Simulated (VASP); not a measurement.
Wanted: the native input for a VASP 6.6.1 run.

```yaml
Task: single point
Functional: PBEsol
Potentials_or_basis: VASP PAW PBE potentials, release 64 (Sn_d, O)
Cutoff: 600 eV
k_mesh: 6 × 6 × 4
Occupations: methfessel-paxton, width 0.05 eV
Spin: no spin polarisation
Dipole_correction: no
Further_INCAR_settings: ALGO = Normal; EDIFF = 1e-06; NBANDS = 28
```

The structure of SnO lies in POSCAR:

```
SnO
1.0
    3.7986000000      0.0000000000      0.0000000000
    0.0000000000      3.7986000000      0.0000000000
    0.0000000000      0.0000000000      4.8408000000
Sn O
2 2
Direct
    0.5000000000      0.0000000000      0.2369000000
    0.0000000000      0.5000000000      0.7631000000
    0.0000000000      0.0000000000      0.0000000000
    0.5000000000      0.5000000000      0.0000000000
```

These files were run (other wordings do the same):

INCAR

```
SYSTEM = SnO
  PREC = Accurate
  ENCUT = 600
  EDIFF = 1E-6
  ISMEAR = 1
  SIGMA = 0.05
  LREAL = .False.
  LASPH = .True.
  NELM = 120
  ALGO = Normal
  ISIF = 2
  LWAVE = .False.
  LCHARG = .False.
  GGA = PS
  NBANDS = 28
  GGA_COMPAT = .False.
```

KPOINTS

```
Automatic mesh
0
Gamma
  6 6 4
  0 0 0
```

Potentials or basis: VASP PAW PBE potentials, release 64 (Sn_d, O).

Launch:

```bash
$ cat potpaw_PBE.64/Sn_d/POTCAR potpaw_PBE.64/O/POTCAR > POTCAR
$ mpirun -np 1 vasp_std > vasp.out
```

It gave:

| Item | Value |
| --- | --- |
| Pressure | 0.8 GPa |
| Largest force | 0.288 eV/Å |
| Band gap on the k mesh | 0.05 eV (least direct gap 1.92 eV) |

Caveat: semilocal functionals underestimate gaps, and a narrow one can read as zero; the PAW data sets were made with another functional, which shifts forces and pressure a little; spin-orbit coupling is left out, which moves the levels of the heavy elements.

It took 75 s on 1 thread of Intel(R) Xeon(R) Processor (Emerald Rapids) (shared host), peak memory 0.21 GiB.
